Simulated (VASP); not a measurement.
Wanted: the native input for a VASP 6.6.1 run.

```
Task                   : single point
Functional             : LDA
Potentials or basis    : VASP PAW LDA potentials, release 64 (Cu)
Cutoff                 : 600 eV
k mesh                 : 11 × 11 × 11
Occupations            : fermi-dirac, width 0.1 eV
Spin                   : no spin polarisation
Dipole correction      : no
Further INCAR settings : ALGO = Normal; EDIFF = 1e-06; NBANDS = 12
```

The structure of Cu lies in POSCAR:

```
Cu
1.0
    0.0000000000      1.7576187961      1.7576187961
    1.7576187961      0.0000000000      1.7576187961
    1.7576187961      1.7576187961      0.0000000000
Cu
1
Direct
    0.0000000000      0.0000000000      0.0000000000
```

One way to write it, as run:

INCAR

```
SYSTEM = Cu
  PREC = Accurate
  ENCUT = 600
  EDIFF = 1E-6
  ISMEAR = -1
  SIGMA = 0.1
  LREAL = .False.
  LASPH = .True.
  NELM = 120
  ALGO = Normal
  ISIF = 2
  LWAVE = .False.
  LCHARG = .False.
  NBANDS = 12
  GGA_COMPAT = .False.
```

KPOINTS

```
Automatic mesh
0
Gamma
  11 11 11
  0 0 0
```

Potentials or basis: VASP PAW LDA potentials, release 64 (Cu).

Run with:

```bash
$ cat potpaw_LDA.64/Cu/POTCAR > POTCAR
$ mpirun -np 1 vasp_std > vasp.out
```

It gave:

```json
{
  "Pressure": "1.2 GPa",
  "Band gap on the k mesh": "zero (an odd number of electrons rules out a gap without spin polarisation)"
}
```

Wall time 6.8 s on 1 thread of Intel Xeon 8481C, on a shared host, peak memory 0.12 GiB.
